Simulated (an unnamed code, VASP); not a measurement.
One calculation of Y4I, two programs

```
Y I
1.0
     5.35253    0.00000    0.00000
     0.00000    5.35253    0.00000
     0.00000    0.00000    5.35253
Y I
4 1
Direct
  0.25000 0.25000 0.25000
  0.75000 0.75000 0.25000
  0.25000 0.75000 0.75000
  0.75000 0.25000 0.75000
  0.00000 0.00000 0.00000
```

Change from the starting cell: species swapped into the SnI4 type (P-43m, No. 215).

Alike in both runs: task relaxation of cell and atoms; functional PBE; k mesh 4 × 4 × 4; occupations gaussian, width 0.1 eV; no spin polarisation.

```csv
,VASP,unnamed code
version,VASP 6.6.1,unnamed code
potentials or method,"VASP PAW PBE potentials, release 64 (Y_sv, I), cutoff 600 eV","scalar-relativistic, plane waves, PAW"
valence electrons in the cell,51,61
```

|  | VASP | unnamed code | unnamed code less VASP |
| --- | --- | --- | --- |
| gap on the k mesh at the Fermi level, each at its own relaxed structure (eV) | none | none | - |
| relaxed volume (Å³/atom) | 39.62 | 39.40 | -0.225 |
| relaxed cell length with the largest relative difference (Å) | 5.830 | 5.819 | -0.0111 |

A gap of «none» marks a metal or a gap that the smearing closes. VASP's potentials hold 51 valence electrons a cell and the unnamed code's 61, so a difference there can come from the potentials and not from the codes.

Neither program's run includes spin-orbit coupling. Noted on VASP's run: the volume moved by over 15 %.

Time and hardware:

- unnamed code: 73 s of wall time on 1 thread of an Intel Xeon at 2.5 GHz (Skylake/Cascade Lake), started by `dft run input.yaml --threads 1 --pin off --max-ram 2560MiB --backend cpu --events-out ev --progress --plain --runs-dir out`.

Each time is that of a single run on a shared host, so it is rough. The unnamed code's time covers its whole relaxation, of 7 steps. The unnamed code was a development build. These times show the scale of the cost.
